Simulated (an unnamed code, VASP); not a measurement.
MgSnO2 in VASP and in the unnamed code

File INCAR:

```
SYSTEM = MgSnO2
PREC     = Accurate       ! precision mode
ENCUT    = 600            ! plane-wave cutoff, eV
EDIFF    = 1E-6           ! SCF threshold, eV
ISMEAR   = 0              ! smearing method
SIGMA    = 0.1            ! smearing width, eV
LREAL    = .FALSE.        ! projectors in reciprocal space
LASPH    = .TRUE.         ! aspherical terms in the spheres
NELM     = 80             ! most SCF steps
ALGO     = Normal         ! electronic algorithm
ISIF     = 3              ! what is computed and relaxed
LWAVE    = .FALSE.        ! write WAVECAR
LCHARG   = .FALSE.        ! write CHGCAR
GGA      = PE             ! functional
IBRION   = 2              ! ionic algorithm
NSW      = 80             ! ionic steps
EDIFFG   = -0.025         ! ionic threshold
```

The input KPOINTS:

```
Automatic mesh
0
G
  4 4 2
  0 0 0
```

The input POSCAR:

```
MgSnO2
1.0
    4.0146122447     -0.0373013544     -0.0228352158
   -0.0373013544      4.0287619187      0.0045142545
   -0.0536306232      0.0106021455      9.4649362228
Mg Sn O
2 2 4
Direct
    0.0004786192      0.4772207732      0.5019184896
    0.5089292527     -0.0100568434      0.5134695100
    0.0003034716      0.5425203664      0.1251970998
    0.5423317398      0.0193847621      0.8895708697
    0.5207461418      0.5166510523      0.4882287871
   -0.0140480722      0.0145686082      0.4800385424
    0.4783883819      0.4682878768      0.0154848911
   -0.0371295349     -0.0285765956     -0.0139081898
```

Input for the unnamed code:

```yaml
crystal:
  lattice:
    - [4.0146122447, -0.0373013544, -0.0228352158]
    - [-0.0373013544, 4.0287619187, 0.0045142545]
    - [-0.0536306232, 0.0106021455, 9.4649362228]
  atoms:
    - { symbol: Mg, position: [0.0004786192, 0.4772207732, 0.5019184896] }
    - { symbol: Mg, position: [0.5089292527, -0.0100568434, 0.51346951] }
    - { symbol: Sn, position: [0.0003034716, 0.5425203664, 0.1251970998] }
    - { symbol: Sn, position: [0.5423317398, 0.0193847621, 0.8895708697] }
    - { symbol: O, position: [0.5207461418, 0.5166510523, 0.4882287871] }
    - { symbol: O, position: [-0.0140480722, 0.0145686082, 0.4800385424] }
    - { symbol: O, position: [0.4783883819, 0.4682878768, 0.0154848911] }
    - { symbol: O, position: [-0.0371295349, -0.0285765956, -0.0139081898] }
basis:
  ecutwfc: 420
kpoints:
  mp_grid: { grid: [4, 4, 2] }
hamiltonian:
  xc: pbe
scf:
  occupations: { method: gaussian, width: 0.1 }
  lower_state_search: "off"
output:
  forces: true
  stress: true
  eigenvalues: true
relax:
  adjacent_minimum: "off"
  f_tol: 0.025
  max_steps: 60
  cell: { stress_tol: 0.25 }
```

Change from the starting cell: cell x1, atoms moved at random (sigma 0.1 Å) and cell strained at random (1.5 %), then relaxed without symmetry.

Alike in both runs: task relaxation of cell and atoms; functional PBE; k mesh 4 × 4 × 2; occupations gaussian, width 0.1 eV; no spin polarisation.

```csv
,VASP,unnamed code
version,VASP 6.6.1,unnamed code
potentials or method,"VASP PAW PBE potentials, release 64 (Mg, Sn_d, O), cutoff 600 eV","scalar-relativistic, plane waves, PAW"
valence electrons in the cell,56,72
```

```csv
,VASP,unnamed code,unnamed code less VASP
"gap on the k mesh at the Fermi level, each at its own relaxed structure (eV)",1.95,1.98,+0.030
relaxed volume (Å³/atom),17.88,18.13,+0.251
relaxed length of the cell vector where the two differ most (Å),9.477,9.561,+0.0844
```

VASP's potentials hold 56 valence electrons a cell and the unnamed code's 72, so a difference there can come from the potentials and not from the codes.

Time and hardware:

|  | VASP | unnamed code |
| --- | --- | --- |
| wall time | not given | 104 s |
| run on | 1 core | 1 thread |
| processor | virtual AMD Turin | Intel Xeon at 2.7 GHz |
| launch command | `mpirun -np 1 vasp_std > vasp.out` | `dft run input.yaml --threads 1 --pin off --max-ram 2560MiB --backend cpu --events-out ev --progress --plain --runs-dir out` |

Each time is that of a single run on a shared host, so it is rough. The unnamed code's time covers its whole relaxation, of 8 steps. The unnamed code was a development build. These times show the scale of the cost.
